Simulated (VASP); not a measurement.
# BAs (F-43m) in VASP: settings compared

Aim: see how the results for BAs move with the level of theory and the settings. Levels: PBE, HSE06, B3LYP. Tasks: single point.

Everything below comes from runs of VASP 6.6.1. Logs are shortened: lines on timing, memory, paths and dates and some standing lists are left out, and cuts for length are marked.

### 1 The cell of the first run

The structure is cubic, space group F-43m (No. 216). Conventional cell: a = 4.777 Å, b = 4.777 Å, c = 4.777 Å, α = 90.00°, β = 90.00°, γ = 90.00°. Within 2.7 Å of B (site symmetry -43m) lie 4 As at 2.07 Å. Within 2.7 Å of As (site symmetry -43m) lie 4 B at 2.07 Å.

### 2 Single point, PBE

Contents of INCAR:

```
PREC = Accurate
ENCUT = 500
EDIFF = 1E-6
ISMEAR = 0
SIGMA = 0.01
LREAL = F
LASPH = T
NELM = 120
ALGO = Normal
ISIF = 2
LWAVE = F
LCHARG = F
GGA = PE
NBANDS = 11
GGA_COMPAT = F
```

Contents of KPOINTS:

```
Automatic mesh
0
Gamma
  4 4 4
```

Contents of POSCAR:

```
BAs
1.0
    0.0000000000      2.3885000000      2.3885000000
    2.3885000000      0.0000000000      2.3885000000
    2.3885000000      2.3885000000      0.0000000000
B As
1 1
Direct
    0.0000000000      0.0000000000      0.0000000000
    0.7500000000      0.7500000000      0.7500000000
```

Potentials or basis: VASP PAW PBE potentials, release 64 (B, As).

Launch:

```
$ cat potpaw_PBE.64/B/POTCAR potpaw_PBE.64/As/POTCAR > POTCAR
$ mpirun -np 1 vasp_std > vasp.out
```

OUTCAR:

```text
PREC = Accurate
   ENCUT = 500
   EDIFF = 1E-6
   ISMEAR = 0
   LREAL = F
   LASPH = T
   NELM = 120
   ISIF = 2
   GGA = PE

 ion  position               nearest neighbor table
   1  0.000  0.000  0.000-   2 2.07   2 2.07   2 2.07   2 2.07
   2  0.750  0.750  0.750-   1 2.07   1 2.07   1 2.07   1 2.07

  LATTYP: Found a face centered cubic cell.
 ALAT       =     4.7770000000

  Lattice vectors:

 A1 = (   0.0000000000,   2.3885000000,   2.3885000000)
 A2 = (   2.3885000000,   0.0000000000,   2.3885000000)
 A3 = (   2.3885000000,   2.3885000000,   0.0000000000)

Analysis of symmetry for initial positions (statically):
=====================================================================
 Subroutine PRICEL returns:
 Original cell was already a primitive cell.

 Routine SETGRP: Setting up the symmetry group for a
 face centered cubic supercell.

 Subroutine GETGRP returns: Found 24 space group operations
 (whereof 24 operations were pure point group operations)
 out of a pool of 48 trial point group operations.

The static configuration has the point symmetry T_d .

Analysis of symmetry for dynamics (positions and initial velocities):
=====================================================================
 Subroutine PRICEL returns:
 Original cell was already a primitive cell.

 Routine SETGRP: Setting up the symmetry group for a
 face centered cubic supercell.

 Subroutine GETGRP returns: Found 24 space group operations
 (whereof 24 operations were pure point group operations)
 out of a pool of 48 trial point group operations.

The dynamic configuration has the point symmetry T_d .

 Subroutine INISYM returns: Found 24 space group operations
 (whereof 24 operations are pure point group operations),
 and found     1 'primitive' translations

----------------------------------------------------------------------------------------

                                     Primitive cell

  volume of cell :      27.2525

  direct lattice vectors                    reciprocal lattice vectors
     0.000000000  2.388500000  2.388500000    -0.209336404  0.209336404  0.209336404
     2.388500000  0.000000000  2.388500000     0.209336404 -0.209336404  0.209336404
     2.388500000  2.388500000  0.000000000     0.209336404  0.209336404 -0.209336404

  length of vectors
     3.377849094  3.377849094  3.377849094     0.362581287  0.362581287  0.362581287

  position of ions in fractional coordinates (direct lattice)
     0.000000000  0.000000000  0.000000000
     0.750000000  0.750000000  0.750000000

  ion indices of the primitive-cell ions
   primitive index   ion index
                 1           1
                 2           2

----------------------------------------------------------------------------------------

 KPOINTS: Automatic mesh

Automatic generation of k-mesh.
 Grid dimensions read from file:
 generate k-points for:    4    4    4

 Generating k-lattice:

  Cartesian coordinates                     Fractional coordinates (reciprocal lattice)
    -0.052334101  0.052334101  0.052334101     0.250000000  0.000000000  0.000000000
     0.052334101 -0.052334101  0.052334101     0.000000000  0.250000000  0.000000000
     0.052334101  0.052334101 -0.052334101     0.000000000  0.000000000  0.250000000

  Length of vectors
     0.090645322  0.090645322  0.090645322

  Shift w.r.t. Gamma in fractional coordinates (k-lattice)
     0.000000000  0.000000000  0.000000000

 Subroutine IBZKPT returns following result:
 ===========================================

 Found      8 irreducible k-points:

 Following reciprocal coordinates:
            Coordinates               Weight
  0.000000  0.000000  0.000000      1.000000
  0.250000  0.000000  0.000000      8.000000
  0.500000  0.000000  0.000000      4.000000
  0.250000  0.250000  0.000000      6.000000
  0.500000  0.250000  0.000000     24.000000
 -0.250000  0.250000  0.000000     12.000000
  0.500000  0.500000  0.000000      3.000000
 -0.250000  0.500000  0.250000      6.000000
   k-points           NKPTS =      8   k-points in BZ     NKDIM =      8   number of bands    NBANDS=     11
   number of dos      NEDOS =    301   number of ions     NIONS =      2
   total plane-waves  NPLWV =  21952
   dimension x,y,z NGX =    28 NGY =   28 NGZ =   28
   dimension x,y,z NGXF=    56 NGYF=   56 NGZF=   56
   ions per type =               1   1
   NGX,Y,Z   is equivalent  to a cutoff of  13.78, 13.78, 13.78 a.u.
   NGXF,Y,Z  is equivalent  to a cutoff of  27.56, 27.56, 27.56 a.u.
 SYSTEM =  unknown system
   PREC   = accura    normal or accurate (medium, high low for compatibility)
   ISTART =      0    job   : 0-new  1-cont  2-samecut
   ICHARG =      2    charge: 1-file 2-atom 10-const
   ISPIN  =      1    spin polarized calculation?
   LNONCOLLINEAR =      F non collinear calculations
   LSORBIT =      F    spin-orbit coupling
   LASPH  =      T    aspherical Exc in radial PAW
   ENCUT  =  500.0 eV  36.75 Ry    6.06 a.u.   6.16  6.16  6.16*2*pi/ulx,y,z
   NELM   =    120;   NELMIN=  2; NELMDL= -5     # of ELM steps
   EDIFF  = 0.1E-05   stopping-criterion for ELM
   LREAL  =      F    real-space projection
   EDIFFG = 0.1E-04   stopping-criterion for IOM
   NSW    =      0    number of steps for IOM
   IBRION =     -1    ionic relax: 0-MD 1-quasi-New 2-CG
   NFREE  =      0    steps in history (QN), initial steepest desc. (CG)
   ISIF   =      2    stress and relaxation
   ISYM   =      2    0-nonsym 1-usesym 2-fastsym
   POTIM  = 0.5000    time-step for ionic-motion
   TEBEG  =    0.0;   TEEND  =   0.0 temperature during run
   PSTRESS=    0.0 pullay stress
   NELECT =       8.0000    total number of electrons
   NUPDOWN=      -1.0000    fix difference up-down
   EMIN   =  10.00;   EMAX   =-10.00  energy-range for DOS
   EFERMI =   0.00;   METHOD = LEGACY
   ISMEAR =     0;   SIGMA  =   0.01  broadening in eV -4-tet -1-fermi 0-gaus
   EFERMI_NEDOS =   21; number of points for ismear=-14 and -15
   IALGO  =     38    algorithm
   IMIX   =      4    mixing-type and parameters
     AMIX     =   0.40;   BMIX     =  1.00
     AMIX_MAG =   1.60;   BMIX_MAG =  1.00
  volume/ion in A,a.u.               =      13.63        91.95
  Fermi-wavevector in a.u.,A,eV,Ry     =   1.088018  2.056057 16.106360  1.183784
  Thomas-Fermi vector in A             =   2.224191
   LORBIT       =      0    0 simple, 1 ext, 2 COOP (PROOUT), +10 PAW based schemes
   GGA     = PE    functional components
   LHFCALC =     F    Hartree Fock is set to
   AEXX    =    0.0000 exact exchange contribution
   IVDW    =     0    specifies the selected vdW correction
   LEPSILON=     F    determine dielectric tensor
   LRPA    =     F    only Hartree local field effects (RPA)
 non-spin polarized calculation
 Gauss-broadening in eV      SIGMA  =   0.01
  energy-cutoff  :      500.00
  volume of cell :       27.25
 maximum number of plane-waves:       701
 NGX is ok and might be reduce to    28

 number of electron       8.0000000 magnetization

 Free energy of the ion-electron system (eV)
  ---------------------------------------------------
  ext. energy  EPLUGINS =         0.00000000
  ---------------------------------------------------
  free energy    TOTEN  =       -11.22749515 eV

  energy without entropy =      -11.22749515  energy(sigma->0) =      -11.22749515

 E-fermi :   6.2933     XC(G=0): -10.5627

 val. band max:        6.1664190292   @ k =   0.0000   0.0000   0.0000
 cond. band min:       7.5762902442   @ k =   0.5000   0.5000   0.0000
 fundamental gap:      1.4098712150
 Fermi energy:         6.2932501704

 k-point     1 :       0.0000    0.0000    0.0000
  band No.  band energies     occupation
      1      -9.2469      2.00000
      2       6.1664      2.00000
      3       6.1664      2.00000
      4       6.1664      2.00000
      5       9.4260      0.00000
      6       9.4260      0.00000
      7       9.4260      0.00000
      8      10.8564      0.00000
      9      15.7439      0.00000
     10      19.0910      0.00000
     11      19.0910      0.00000

 k-point     2 :       0.2500    0.0000    0.0000
  band No.  band energies     occupation
      1      -8.2450      2.00000
      2       1.2186      2.00000
      3       5.0133      2.00000
      4       5.0133      2.00000
      5       9.2266      0.00000
      6      10.8037      0.00000
      7      10.8037      0.00000
      8      14.0661      0.00000
      9      17.3700      0.00000
     10      17.3700      0.00000
     11      17.4511      0.00000

 k-point     3 :       0.5000    0.0000    0.0000
  band No.  band energies     occupation
      1      -6.3730      2.00000
      2      -2.6347      2.00000
      3       4.3399      2.00000
      4       4.3399      2.00000
      5       8.8535      0.00000
      6      10.9284      0.00000
      7      10.9284      0.00000
      8      15.0218      0.00000
      9      18.8855      0.00000
     10      20.7206      0.00000
     11      20.7206      0.00000

 k-point     4 :       0.2500    0.2500    0.0000
  band No.  band energies     occupation
      1      -7.9001      2.00000
      2       2.0642      2.00000
      3       3.4535      2.00000
      4       3.4535      2.00000
      5       7.8077      0.00000
      6      10.6720      0.00000
      7      13.5530      0.00000
      8      13.5530      0.00000
      9      16.4416      0.00000
     10      19.9946      0.00000
     11      20.5828      0.00000

 k-point     5 :       0.5000    0.2500    0.0000
  band No.  band energies     occupation
      1      -5.9672      2.00000
      2      -1.5621      2.00000
      3       1.4202      2.00000
      4       2.9805      2.00000
      5       8.5411      0.00000
      6      12.0025      0.00000
      7      13.8326      0.00000
      8      14.0628      0.00000
      9      18.1577      0.00000
     10      21.1536      0.00000
     11      21.9002      0.00000

 k-point     6 :      -0.2500    0.2500    0.0000
  band No.  band energies     occupation
      1      -6.7255      2.00000
      2      -0.4849      2.00000
      3       1.0621      2.00000
      4       4.1926      2.00000
      5       9.6679      0.00000
      6      12.2646      0.00000
      7      13.1262      0.00000
      8      13.5502      0.00000
      9      16.5069      0.00000
     10      18.3018      0.00000
     11      21.7975      0.00000

 k-point     7 :       0.5000    0.5000    0.0000
  band No.  band energies     occupation
      1      -5.0552      2.00000
      2      -2.3718      2.00000
      3       2.0759      2.00000
      4       2.0759      2.00000
      5       7.5763      0.00000
      6       7.5935      0.00000
      7      17.5313      0.00000
      8      17.5313      0.00000
      9      19.0395      0.00000
     10      23.4364      0.00000
     11      23.9645      0.00000

 k-point     8 :      -0.2500    0.5000    0.2500
  band No.  band energies     occupation
      1      -4.8935      2.00000
      2      -1.9039      2.00000
      3       0.6617      2.00000
      4       0.9570      2.00000
      5      11.4012      0.00000
      6      12.0996      0.00000
      7      12.9513      0.00000
      8      13.1857      0.00000
      9      18.4494      0.00000
     10      21.6959      0.00000
     11      21.8421      0.00000

------------------------ aborting loop because EDIFF is reached ----------------------------------------

  FORCE on cell =-STRESS in cart. coord.  units (eV):
  Direction    XX          YY          ZZ          XY          YZ          ZX
  --------------------------------------------------------------------------------------
  -------------------------------------------------------------------------------------
  Total        0.6863266      0.6863266      0.6863266      0.0000000     -0.0000000      0.0000000
  in kB       40.3492675     40.3492675     40.3492675      0.0000000     -0.0000000      0.0000000
  external PRESSURE =      40.3492675 kB  Pullay stress =       0.0000000 kB

 VOLUME and BASIS-vectors are now :
 -----------------------------------------------------------------------------
  energy-cutoff  :      500.00
  volume of cell :       27.25
      direct lattice vectors                 reciprocal lattice vectors
     0.000000000  2.388500000  2.388500000    -0.209336404  0.209336404  0.209336404
     2.388500000  0.000000000  2.388500000     0.209336404 -0.209336404  0.209336404
     2.388500000  2.388500000  0.000000000     0.209336404  0.209336404 -0.209336404

 POSITION                                       TOTAL-FORCE (eV/Angst)
 -----------------------------------------------------------------------------------
      0.00000      0.00000      0.00000         0.000000      0.000000      0.000000
      3.58275      3.58275      3.58275        -0.000000     -0.000000     -0.000000
 -----------------------------------------------------------------------------------
    total drift:                                0.000000      0.000000      0.000000

  FREE ENERGIE OF THE ION-ELECTRON SYSTEM (eV)
  ---------------------------------------------------
  free  energy   TOTEN  =       -11.2274951455 eV

  energy  without entropy=      -11.2274951455  energy(sigma->0) =      -11.22749515
```

Run time: 6.4 s. Hardware: 1 thread of Intel Xeon 8259CL, shared host; peak memory 0.15 GiB.

What came out:

```yaml
Free_energy: -11.2275 eV
Pressure: 4.0 GPa
Band_gap_on_the_k_mesh: 1.41 eV (least direct gap 3.26 eV)
```

Levels at points of the mesh, in eV from the valence-band top:
```tsv
k point	band 2	band 3	band 4	band 5	band 6	band 7
(0.00, 0.00, 0.00)	0.00	0.00	0.00	3.26	3.26	3.26
(0.50, 0.00, 0.00)	-8.80	-1.83	-1.83	2.69	4.76	4.76
(0.50, 0.50, 0.00)	-8.54	-4.09	-4.09	1.41	1.43	11.36
```

Caveat: the k points lie up to 0.57 Å⁻¹ apart. Expect the measured gap to be larger: semilocal functionals such as PBE lack the derivative discontinuity.

### 3 Single point, HSE06

POSCAR is that of step 2.

Contents of INCAR.step1:

```
PREC = Accurate ; ENCUT = 420
EDIFF = 1E-5 ; ISMEAR = 0
SIGMA = 0.01 ; LREAL = False
LASPH = True ; NELM = 120
ALGO = Normal ; ISIF = 2
LWAVE = True ; LCHARG = False
GGA = PE ; NBANDS = 11
GGA_COMPAT = False
```

Contents of INCAR.step2:

```
PREC = Accurate ; ENCUT = 420
EDIFF = 1E-6 ; ISMEAR = 0
SIGMA = 0.01 ; LREAL = False
LASPH = True ; NELM = 120
ALGO = Normal ; ISIF = 2
LWAVE = False ; LCHARG = False
GGA = PE ; LHFCALC = True
HFSCREEN = 0.2079 ; PRECFOCK = Normal
ISTART = 1 ; NBANDS = 11
GGA_COMPAT = False
```

Contents of KPOINTS:

```
regular mesh
0
Gamma
  4 4 4
```

Potentials or basis: VASP PAW PBE potentials, release 64 (B, As).

Launch:

```
$ cat potpaw_PBE.64/B/POTCAR potpaw_PBE.64/As/POTCAR > POTCAR
$ cp INCAR.step1 INCAR
$ mpirun -np 1 vasp_std > vasp.out
$ cp INCAR.step2 INCAR
$ mpirun -np 1 vasp_std > vasp.out
```

Wall time 68 s (1 thread of Intel Xeon 8259CL, shared host); peak memory 0.24 GiB.

The run converged. Its results:

```
Free energy            : -13.0910 eV
Pressure               : 0.0 GPa
Band gap on the k mesh : 2.11 eV (least direct gap 4.14 eV)
```

Levels at points of the mesh, in eV from the valence-band top:
| k point | band 1 | band 2 | band 3 | band 4 | band 5 | band 6 | band 7 | band 8 |
| --- | --- | --- | --- | --- | --- | --- | --- | --- |
| (0.00, 0.00, 0.00) | -16.93 | 0.00 | 0.00 | 0.00 | 4.14 | 4.14 | 4.14 | 5.94 |
| (0.50, 0.00, 0.00) | -13.74 | -9.67 | -1.98 | -1.98 | 3.61 | 5.72 | 5.72 | 10.04 |
| (0.50, 0.50, 0.00) | -12.23 | -9.45 | -4.45 | -4.45 | 2.11 | 2.19 | 12.97 | 12.97 |

Caveat: the k points lie up to 0.57 Å⁻¹ apart; the PAW data sets were made with another functional, which shifts forces and pressure a little. A k mesh can miss the band edges.

### 4 Single point, B3LYP

POSCAR is that of step 3.

Contents of INCAR.step1:

```
SYSTEM = BAs
ALGO     = Normal         ! electronic algorithm
EDIFF    = 1E-5           ! SCF threshold, eV
ENCUT    = 420            ! plane-wave cutoff, eV
GGA      = PE             ! functional
GGA_COMPAT= .False.      
ISIF     = 2              ! what is computed and relaxed
ISMEAR   = 0              ! smearing method
LASPH    = .True.         ! aspherical terms in the spheres
LREAL    = .False.        ! projectors in reciprocal space
LWAVE    = .True.         ! write WAVECAR
NBANDS   = 11             ! bands
NELM     = 120            ! most SCF steps
PREC     = Accurate       ! precision mode
SIGMA    = 0.01           ! smearing width, eV
```

Contents of INCAR.step2:

```
SYSTEM = BAs
AEXX     = 0.2            ! exact-exchange fraction
AGGAC    = 0.81         
AGGAX    = 0.72         
ALDAC    = 0.19         
ALGO     = Normal         ! electronic algorithm
EDIFF    = 1E-6           ! SCF threshold, eV
ENCUT    = 420            ! plane-wave cutoff, eV
GGA      = B3             ! functional
GGA_COMPAT= .False.      
ISIF     = 2              ! what is computed and relaxed
ISMEAR   = 0              ! smearing method
ISTART   = 1            
LASPH    = .True.         ! aspherical terms in the spheres
LCHARG   = .True.         ! write CHGCAR
LELF     = .True.         ! ELF
LHFCALC  = .True.         ! exact exchange
LREAL    = .False.        ! projectors in reciprocal space
LVHAR    = .True.       
LWAVE    = .False.        ! write WAVECAR
NBANDS   = 11             ! bands
NELM     = 120            ! most SCF steps
PREC     = Accurate       ! precision mode
PRECFOCK = Normal       
SIGMA    = 0.01           ! smearing width, eV
```

Contents of KPOINTS:

```
k-points
0
Gamma
  4 4 4
  0 0 0
```

Launch:

```
$ cat potpaw_PBE.64/B/POTCAR potpaw_PBE.64/As/POTCAR > POTCAR
$ cp INCAR.step1 INCAR
$ mpirun -np 1 vasp_std > vasp.out
$ cp INCAR.step2 INCAR
$ mpirun -np 1 vasp_std > vasp.out
```

Wall time 72 s (1 thread of Intel Xeon 8259CL, shared host); peak memory 0.14 GiB.

It converged, with:

```yaml
Free_energy: -12.3602 eV
Pressure: 4.8 GPa
Band_gap_on_the_k_mesh: 2.84 eV (least direct gap 4.69 eV)
```

Levels at points of the mesh, in eV from the valence-band top:
| k point | band 2 | band 3 | band 4 | band 5 | band 6 | band 7 |
| --- | --- | --- | --- | --- | --- | --- |
| (0.00, 0.00, 0.00) | 0.00 | 0.00 | 0.00 | 4.69 | 4.69 | 4.69 |
| (0.50, 0.00, 0.00) | -9.37 | -1.93 | -1.93 | 4.15 | 6.31 | 6.31 |
| (0.50, 0.50, 0.00) | -9.18 | -4.32 | -4.32 | 2.84 | 2.90 | 13.24 |

Caveat: the k points lie up to 0.57 Å⁻¹ apart; the PAW data sets were made with another functional, which shifts forces and pressure a little. A k mesh can miss the band edges.

### 5 Overview

```tsv
level	cutoff (eV)	grid for exact exchange (PRECFOCK)	share of exact exchange	screening parameter	gap on the mesh (eV)	pressure (GPa)
PBE	500	-	-	-	1.41	4.0
HSE06	420	Normal	0.25	0.2079 1/Å	2.11	0.0
B3LYP	420	Normal	0.2	-	2.84	4.8
```

Alike in all rows: task single point; potentials or basis VASP PAW PBE potentials, release 64 (B, As); no spin polarisation; cell as given; k mesh 4 × 4 × 4; smearing gaussian 0.01 eV.

Caveats: all runs use coarse meshes; the PAW data sets were made with another functional, which shifts forces and pressure a little (at least some runs).

Absolute energies hang on the potentials; compare differences alone.
